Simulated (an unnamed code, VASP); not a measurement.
## One calculation of C, two programs

File INCAR:

```
  PREC = Accurate
  ENCUT = 520
  EDIFF = 1E-7
  ISMEAR = 0
  SIGMA = 0.05
  LREAL = F
  LASPH = T
  NELM = 60
  ALGO = Normal
  ISIF = 2
  LWAVE = F
  LCHARG = T
  GGA = PE
  IVDW = 12
  LELF = T
  LVHAR = T
  NBANDS = 11
```

The input KPOINTS:

```
Automatic mesh
0
Gamma
  15 15 15
```

The input POSCAR:

```
C
1.0
    1.2324984681      0.7115833223      3.3613878357
   -1.2324984681      0.7115833223      3.3613878357
    0.0000000000     -1.4231666447      3.3613878357
C
2
Direct
    0.1712280412      0.1712280412      0.1290685370
    0.8287719588      0.8287719588      0.8709314630
```

Input for the unnamed code:

```yaml
crystal:
  lattice:
    - [1.2324984681, 0.7115833223, 3.3613878357]
    - [-1.2324984681, 0.7115833223, 3.3613878357]
    - [0.0, -1.4231666447, 3.3613878357]
  atoms:
    - { symbol: C, position: [0.1712280412, 0.1712280412, 0.129068537] }
    - { symbol: C, position: [0.8287719588, 0.8287719588, 0.870931463] }
basis:
  ecutwfc: 520.0
kpoints:
  mp_grid: { grid: [15, 15, 15] }
hamiltonian:
  xc: pbe
  dispersion: d3bj
scf:
  occupations: { method: gaussian, width: 0.05 }
output:
  forces: true
  stress: true
  eigenvalues: true
```

Change from the starting cell: mode 4 frozen in at -0.095 Å and mode 6 at +0.060 Å (largest displacements).

Alike in both runs: task single point; functional PBE; dispersion D3(BJ); k mesh 15 × 15 × 15; occupations gaussian, width 0.05 eV; no spin polarisation.

|  | VASP | unnamed code |
| --- | --- | --- |
| version | VASP 6.6.1 | unnamed code |
| potentials or method | VASP PAW PBE potentials, release 64 (C) | scalar-relativistic, plane waves, PAW |
| plane-wave cutoff (eV) | 520 | 520 |
| valence electrons in the cell | 8 | 8 |

The unnamed code gave:

```
gap on the k mesh at the Fermi level (eV)                     : 0.17
least direct gap on the mesh (eV)                             : 0.17
pressure (GPa)                                                : 3.2
traceless stress, the component that is largest in VASP (GPa) : 13.30
rms of the force components (eV/Å)                            : 3.379
```

Q: Which values does VASP return?

A: gap on the k mesh at the Fermi level (eV): 0.17; least direct gap on the mesh (eV): 0.17; pressure (GPa): 3.5; traceless stress, the component that is largest in VASP (GPa): 13.76; rms of the force components (eV/Å): 3.383.

Atom by atom the forces differ by 0.008 eV/Å (rms over components).

Time and hardware:

- unnamed code: 3.1 s of wall time on 1 thread of an AMD EPYC 9R45 (Zen 5), started by `dft run input.yaml --threads 1 --pin off --max-ram 2048MiB --backend cpu --events-out ev --progress --plain --runs-dir out`.

Each run was timed once on a host shared with other jobs, which can slow it. A run may also have computed things that aren't shown. The unnamed code was a development build.
